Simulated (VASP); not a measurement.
Write the native input for VASP 6.6.1 that does the following.

- Task: single point
- Functional: LDA
- Potentials or basis: VASP PAW LDA potentials, release 64 (Pt, O, S)
- Cutoff: 520 eV
- k mesh: 12 × 12 × 1
- Occupations: gaussian, width 0.01 eV
- Spin: no spin polarisation
- Dipole correction: yes
- Further INCAR settings: ALGO = Normal; EDIFF = 1e-06; NBANDS = 18

The structure of PtSO lies in POSCAR:

```
PtSO
1.0
    3.3429149168      0.0000000000      0.0000000000
   -1.6714574584      2.8950492407      0.0000000000
    0.0000000000      0.0000000000     29.1078253048
Pt O S
1 1 1
Direct
    0.0000000000      0.0000000000      0.3119033094
    0.3333333333      0.6666666667      0.3450409456
    0.6666666667      0.3333333333      0.2706413587
```

One way to write it, as run:

INCAR

```
SYSTEM = PtSO
PREC = Accurate
ENCUT = 520
EDIFF = 1E-6
ISMEAR = 0
SIGMA = 0.01
LREAL = .False.
LASPH = .True.
NELM = 60
ALGO = Normal
ISIF = 2
LWAVE = .False.
LCHARG = .False.
LDIPOL = .True.
IDIPOL = 3
DIPOL = 0.5 0.5 0.309
NBANDS = 18
```

KPOINTS

```
regular mesh
0
Gamma
  12 12 1
  0 0 0
```

Potentials or basis: VASP PAW LDA potentials, release 64 (Pt, O, S).

Command:

```sh
$ cat potpaw_LDA.64/Pt/POTCAR potpaw_LDA.64/O/POTCAR potpaw_LDA.64/S/POTCAR > POTCAR
$ mpirun -np 1 vasp_std > vasp.out
```

It gave:

| Item | Value |
| --- | --- |
| Largest force | 0.571 eV/Å |
| Band gap on the k mesh | 1.21 eV (least direct gap 1.55 eV) |

Caveat: spin-orbit coupling is left out, which moves the levels of the heavy elements.

Wall time 96 s on 1 thread of AMD EPYC 9R45 96-Core Processor (Zen 5), with other jobs on the host, peak memory 0.36 GiB.
